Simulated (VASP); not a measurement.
# Si4Br3 (P6/mmm) in VASP: single point with PBE

Aim: the single point of Si4Br3 with PBE.

Program: VASP 6.6.1. These are calculated values, not measurements. Logs are shortened: lines on timing, memory, paths and dates and some standing lists are left out, and cuts for length are marked.

### 1 The cell of the first run

The structure is hexagonal, space group P6/mmm (No. 191). The conventional cell has a = 5.567 Å, b = 5.567 Å, c = 5.552 Å, α = 90.00°, β = 90.00°, γ = 120.00°. Si (site symmetry mmm) has 6 Si at 2.78 Å and 4 Br at 3.21 Å within 3.7 Å. Si (site symmetry 6/mmm) has 2 Br at 2.78 Å and 6 Si at 2.78 Å within 3.7 Å. Within 4.3 Å of Br (site symmetry -6m2) lie 12 Si at 3.21 to 4.25 Å and 6 Br at 3.21 Å. Within 3.7 Å of Br (site symmetry 6/mmm) lie 2 Si at 2.78 Å and 6 Br at 3.21 Å.

The cell was generated, and may not be a known phase.

### 2 Single point, PBE

Input file INCAR:

```
ALGO     = Normal         # electronic algorithm
EDIFF    = 1E-6           # SCF threshold, eV
ENCUT    = 500            # plane-wave cutoff, eV
GGA      = PE             # functional
GGA_COMPAT= F            
ISIF     = 2              # what is computed and relaxed
ISMEAR   = 0              # smearing method
LASPH    = T              # aspherical terms in the spheres
LCHARG   = F              # write CHGCAR
LREAL    = F              # projectors in reciprocal space
LWAVE    = F              # write WAVECAR
NBANDS   = 28             # bands
NELM     = 120            # most SCF steps
PREC     = Accurate       # precision mode
SIGMA    = 0.2            # smearing width, eV
```

Input file KPOINTS:

```
k-points
0
Gamma
  4 4 2
```

Input file POSCAR:

```
Si4Br3
1.0
    5.5669278206      0.0000000000      0.0000000000
   -2.7834639103      4.8211009137      0.0000000000
    0.0000000000      0.0000000000      5.5522646879
Si Br
4 3
Direct
    0.5000000000      0.0000000000      0.0000000000
    0.0000000000      0.5000000000      0.0000000000
    0.5000000000      0.5000000000      0.0000000000
    0.0000000000      0.0000000000      0.0000000000
    0.3333333333      0.6666666667      0.5000000000
    0.6666666667      0.3333333333      0.5000000000
    0.0000000000      0.0000000000      0.5000000000
```

Potentials or basis: VASP PAW PBE potentials, release 64 (Si, Br).

Run with:

```bash
cat potpaw_PBE.64/Si/POTCAR potpaw_PBE.64/Br/POTCAR > POTCAR
mpirun -np 1 vasp_std > vasp.out
```

OUTCAR:

```text
EDIFF = 1E-6
   ENCUT = 500
   GGA = PE
   ISIF = 2
   ISMEAR = 0
   LASPH = T
   LREAL = F
   NELM = 120
   PREC = Accurate

 ion  position               nearest neighbor table
   1  0.500  0.000  0.000-   4 2.78   4 2.78   2 2.78   3 2.78   3 2.78   2 2.78
   2  0.000  0.500  0.000-   3 2.78   3 2.78   4 2.78   4 2.78   1 2.78   1 2.78
   3  0.500  0.500  0.000-   2 2.78   2 2.78   4 2.78   1 2.78   1 2.78   4 2.78
   4  0.000  0.000  0.000-   7 2.78   7 2.78   1 2.78   1 2.78   3 2.78   2 2.78   2 2.78   3 2.78

   5  0.333  0.667  0.500-
   6  0.667  0.333  0.500-
   7  0.000  0.000  0.500-   4 2.78   4 2.78

  LATTYP: Found a hexagonal cell.
 ALAT       =     5.5669278206
 C/A-ratio  =     0.9973660279

  Lattice vectors:

 A1 = (   5.5669278206,   0.0000000000,   0.0000000000)
 A2 = (  -2.7834639103,   4.8211009137,   0.0000000000)
 A3 = (   0.0000000000,   0.0000000000,   5.5522646879)

Analysis of symmetry for initial positions (statically):
=====================================================================
 Subroutine PRICEL returns:
 Original cell was already a primitive cell.

 Routine SETGRP: Setting up the symmetry group for a
 hexagonal supercell.

 Subroutine GETGRP returns: Found 24 space group operations
 (whereof 24 operations were pure point group operations)
 out of a pool of 24 trial point group operations.

The static configuration has the point symmetry D_6h.

Analysis of symmetry for dynamics (positions and initial velocities):
=====================================================================
 Subroutine PRICEL returns:
 Original cell was already a primitive cell.

 Routine SETGRP: Setting up the symmetry group for a
 hexagonal supercell.

 Subroutine GETGRP returns: Found 24 space group operations
 (whereof 24 operations were pure point group operations)
 out of a pool of 24 trial point group operations.

The dynamic configuration has the point symmetry D_6h.

 Subroutine INISYM returns: Found 24 space group operations
 (whereof 24 operations are pure point group operations),
 and found     1 'primitive' translations

----------------------------------------------------------------------------------------

                                     Primitive cell

  volume of cell :     149.0157

  direct lattice vectors                    reciprocal lattice vectors
     5.566927821  0.000000000  0.000000000     0.179632291  0.103710752  0.000000000
    -2.783463910  4.821100914  0.000000000     0.000000000  0.207421503  0.000000000
     0.000000000  0.000000000  5.552264688     0.000000000  0.000000000  0.180106687

  length of vectors
     5.566927821  5.566927821  5.552264688     0.207421503  0.207421503  0.180106687

  position of ions in fractional coordinates (direct lattice)
     0.500000000  0.000000000  0.000000000
     0.000000000  0.500000000  0.000000000
     0.500000000  0.500000000  0.000000000
     0.000000000  0.000000000  0.000000000
     0.333333333  0.666666667  0.500000000
     0.666666667  0.333333333  0.500000000
     0.000000000  0.000000000  0.500000000

  ion indices of the primitive-cell ions
   primitive index   ion index
                 1           1
                 2           2
                 3           3
                 4           4
                 5           5
                 6           6
                 7           7

----------------------------------------------------------------------------------------

 KPOINTS: k-points

Automatic generation of k-mesh.
 Grid dimensions read from file:
 generate k-points for:    4    4    2

 Generating k-lattice:

  Cartesian coordinates                     Fractional coordinates (reciprocal lattice)
     0.044908073  0.025927688  0.000000000     0.250000000  0.000000000  0.000000000
     0.000000000  0.051855376  0.000000000     0.000000000  0.250000000  0.000000000
     0.000000000  0.000000000  0.090053344     0.000000000  0.000000000  0.500000000

  Length of vectors
     0.051855376  0.051855376  0.090053344

  Shift w.r.t. Gamma in fractional coordinates (k-lattice)
     0.000000000  0.000000000  0.000000000

 Subroutine IBZKPT returns following result:
 ===========================================

 Found      8 irreducible k-points:

 Following reciprocal coordinates:
            Coordinates               Weight
  0.000000  0.000000  0.000000      1.000000
  0.250000  0.000000  0.000000      6.000000
  0.500000  0.000000  0.000000      3.000000
  0.250000  0.250000  0.000000      6.000000
  0.000000  0.000000  0.500000      1.000000
  0.250000  0.000000  0.500000      6.000000
  0.500000  0.000000  0.500000      3.000000
  0.250000  0.250000  0.500000      6.000000
   k-points           NKPTS =      8   k-points in BZ     NKDIM =      8   number of bands    NBANDS=     28
   number of dos      NEDOS =    301   number of ions     NIONS =      7
   total plane-waves  NPLWV =  70560
   dimension x,y,z NGX =    42 NGY =   42 NGZ =   40
   dimension x,y,z NGXF=    84 NGYF=   84 NGZF=   80
   ions per type =               4   3
   NGX,Y,Z   is equivalent  to a cutoff of  12.54, 12.54, 11.98 a.u.
   NGXF,Y,Z  is equivalent  to a cutoff of  25.09, 25.09, 23.95 a.u.
 SYSTEM =  unknown system
   PREC   = accura    normal or accurate (medium, high low for compatibility)
   ISTART =      0    job   : 0-new  1-cont  2-samecut
   ICHARG =      2    charge: 1-file 2-atom 10-const
   ISPIN  =      1    spin polarized calculation?
   LNONCOLLINEAR =      F non collinear calculations
   LSORBIT =      F    spin-orbit coupling
   LASPH  =      T    aspherical Exc in radial PAW
   ENCUT  =  500.0 eV  36.75 Ry    6.06 a.u.  10.15 10.15 10.12*2*pi/ulx,y,z
   NELM   =    120;   NELMIN=  2; NELMDL= -5     # of ELM steps
   EDIFF  = 0.1E-05   stopping-criterion for ELM
   LREAL  =      F    real-space projection
   EDIFFG = 0.1E-04   stopping-criterion for IOM
   NSW    =      0    number of steps for IOM
   IBRION =     -1    ionic relax: 0-MD 1-quasi-New 2-CG
   NFREE  =      0    steps in history (QN), initial steepest desc. (CG)
   ISIF   =      2    stress and relaxation
   ISYM   =      2    0-nonsym 1-usesym 2-fastsym
   POTIM  = 0.5000    time-step for ionic-motion
   TEBEG  =    0.0;   TEEND  =   0.0 temperature during run
   PSTRESS=    0.0 pullay stress
   NELECT =      37.0000    total number of electrons
   NUPDOWN=      -1.0000    fix difference up-down
   EMIN   =  10.00;   EMAX   =-10.00  energy-range for DOS
   EFERMI =   0.00;   METHOD = LEGACY
   ISMEAR =     0;   SIGMA  =   0.20  broadening in eV -4-tet -1-fermi 0-gaus
   EFERMI_NEDOS =   21; number of points for ismear=-14 and -15
   IALGO  =     38    algorithm
   IMIX   =      4    mixing-type and parameters
     AMIX     =   0.40;   BMIX     =  1.00
     AMIX_MAG =   1.60;   BMIX_MAG =  1.00
  volume/ion in A,a.u.               =      21.29       143.66
  Fermi-wavevector in a.u.,A,eV,Ry     =   1.028959  1.944451 14.405259  1.058757
  Thomas-Fermi vector in A             =   2.162982
   LORBIT       =      0    0 simple, 1 ext, 2 COOP (PROOUT), +10 PAW based schemes
   GGA     = PE    functional components
   LHFCALC =     F    Hartree Fock is set to
   AEXX    =    0.0000 exact exchange contribution
   IVDW    =     0    specifies the selected vdW correction
   LEPSILON=     F    determine dielectric tensor
   LRPA    =     F    only Hartree local field effects (RPA)
 non-spin polarized calculation
 Gauss-broadening in eV      SIGMA  =   0.20
  energy-cutoff  :      500.00
  volume of cell :      149.02
 maximum number of plane-waves:      3819
 NGX is ok and might be reduce to    42

 number of electron      37.0000005 magnetization

 Free energy of the ion-electron system (eV)
  ---------------------------------------------------
  ext. energy  EPLUGINS =         0.00000000
  ---------------------------------------------------
  free energy    TOTEN  =       -22.55074888 eV

  energy without entropy =      -22.44756253  energy(sigma->0) =      -22.49915571

 E-fermi :   4.9778     XC(G=0):  -9.8383

 val. band max:        4.9630464059   @ k =   0.2500   0.0000   0.0000
 cond. band min:       5.0400390101   @ k =   0.2500   0.0000   0.5000
 fundamental gap:      0.0769926041
 Fermi energy:         4.9778451091

 k-point     1 :       0.0000    0.0000    0.0000
  band No.  band energies     occupation
      1     -10.7095      2.00000
      2      -9.1557      2.00000
      3      -9.0615      2.00000
      4      -5.4301      2.00000
      5      -0.9177      2.00000
      6      -0.6876      2.00000
[... 20 lines left out ...]
     27      10.8393      0.00000
     28      10.8393      0.00000

 k-point     2 :       0.2500    0.0000    0.0000
  band No.  band energies     occupation
      1     -10.4890      2.00000
      2      -9.3437      2.00000
      3      -9.2061      2.00000
      4      -5.0679      2.00000
      5      -2.3236      2.00000
      6      -1.4438      2.00000
[... 20 lines left out ...]
     27      11.0622      0.00000
     28      11.1564      0.00000

 k-point     3 :       0.5000    0.0000    0.0000
  band No.  band energies     occupation
      1      -9.9501      2.00000
      2      -9.8972      2.00000
      3      -9.3073      2.00000
      4      -4.0247      2.00000
      5      -3.9789      2.00000
      6      -1.7937      2.00000
[... 20 lines left out ...]
     27      11.5220      0.00000
     28      11.8941      0.00000

 k-point     4 :       0.2500    0.2500    0.0000
  band No.  band energies     occupation
      1     -10.0981      2.00000
      2      -9.5644      2.00000
      3      -9.4986      2.00000
      4      -4.3545      2.00000
      5      -3.0172      2.00000
      6      -2.9564      2.00000
[... 20 lines left out ...]
     27       9.9175      0.00000
     28      10.2857      0.00000

 k-point     5 :       0.0000    0.0000    0.5000
  band No.  band energies     occupation
      1     -10.6136      2.00000
      2      -9.1232      2.00000
      3      -9.0410      2.00000
      4      -6.0979      2.00000
      5      -1.1192      2.00000
      6      -0.2366      2.00000
[... 20 lines left out ...]
     27      10.6873      0.00000
     28      11.1632      0.00000

 k-point     6 :       0.2500    0.0000    0.5000
  band No.  band energies     occupation
      1     -10.4014      2.00000
      2      -9.3044      2.00000
      3      -9.1778      2.00000
      4      -5.7144      2.00000
      5      -2.7191      2.00000
      6      -1.5459      2.00000
[... 20 lines left out ...]
     27      11.4633      0.00000
     28      11.7697      0.00000

 k-point     7 :       0.5000    0.0000    0.5000
  band No.  band energies     occupation
      1      -9.8830      2.00000
      2      -9.8355      2.00000
      3      -9.2740      2.00000
      4      -4.5812      2.00000
      5      -4.5652      2.00000
      6      -1.8813      2.00000
[... 20 lines left out ...]
     27      11.8590      0.00000
     28      11.8977      0.00000

 k-point     8 :       0.2500    0.2500    0.5000
  band No.  band energies     occupation
      1     -10.0262      2.00000
      2      -9.5152      2.00000
      3      -9.4567      2.00000
      4      -4.9520      2.00000
      5      -3.4729      2.00000
      6      -3.4269      2.00000
[... 20 lines left out ...]
     27       9.5409      0.00000
     28      10.3032      0.00000

------------------------ aborting loop because EDIFF is reached ----------------------------------------

  FORCE on cell =-STRESS in cart. coord.  units (eV):
  Direction    XX          YY          ZZ          XY          YZ          ZX
  --------------------------------------------------------------------------------------
  -------------------------------------------------------------------------------------
  Total        0.6831481      0.6831481     -0.1816686      0.0000000      0.0000000     -0.0000000
  in kB        7.3450280      7.3450280     -1.9532527      0.0000000      0.0000000     -0.0000000
  external PRESSURE =       4.2456011 kB  Pullay stress =       0.0000000 kB

 VOLUME and BASIS-vectors are now :
 -----------------------------------------------------------------------------
  energy-cutoff  :      500.00
  volume of cell :      149.02
      direct lattice vectors                 reciprocal lattice vectors
     5.566927821  0.000000000  0.000000000     0.179632291  0.103710752  0.000000000
    -2.783463910  4.821100914  0.000000000     0.000000000  0.207421503  0.000000000
     0.000000000  0.000000000  5.552264688     0.000000000  0.000000000  0.180106687

 POSITION                                       TOTAL-FORCE (eV/Angst)
 -----------------------------------------------------------------------------------
      2.78346      0.00000      0.00000         0.000000      0.000000      0.000000
     -1.39173      2.41055      0.00000         0.000000      0.000000      0.000000
      1.39173      2.41055      0.00000         0.000000      0.000000      0.000000
      0.00000      0.00000      0.00000         0.000000      0.000000      0.000000
     -0.00000      3.21407      2.77613         0.000000      0.000000      0.000000
      2.78346      1.60703      2.77613        -0.000000      0.000000      0.000000
      0.00000      0.00000      2.77613         0.000000      0.000000      0.000000
 -----------------------------------------------------------------------------------
    total drift:                                0.000000     -0.000000      0.000000

  FREE ENERGIE OF THE ION-ELECTRON SYSTEM (eV)
  ---------------------------------------------------
  free  energy   TOTEN  =       -22.5507488808 eV

  energy  without entropy=      -22.4475625316  energy(sigma->0) =      -22.49915571
```

Wall time 30 s (1 thread of Intel Xeon (Emerald Rapids), shared host); peak memory 0.24 GiB.

What came out:

- Free energy: -22.5507 eV
- Pressure: 0.4 GPa
- Band gap on the k mesh: zero (an odd number of electrons rules out a gap without spin polarisation)

Caveat: the k points lie up to 0.57 Å⁻¹ apart, too coarse for converged energies and pressures of a metal; an odd number of electrons without spin polarisation forces a metal; a magnetic or distorted state may lie lower.

The gap in the log of VASP goes by the Fermi energy; the results here count the filled bands.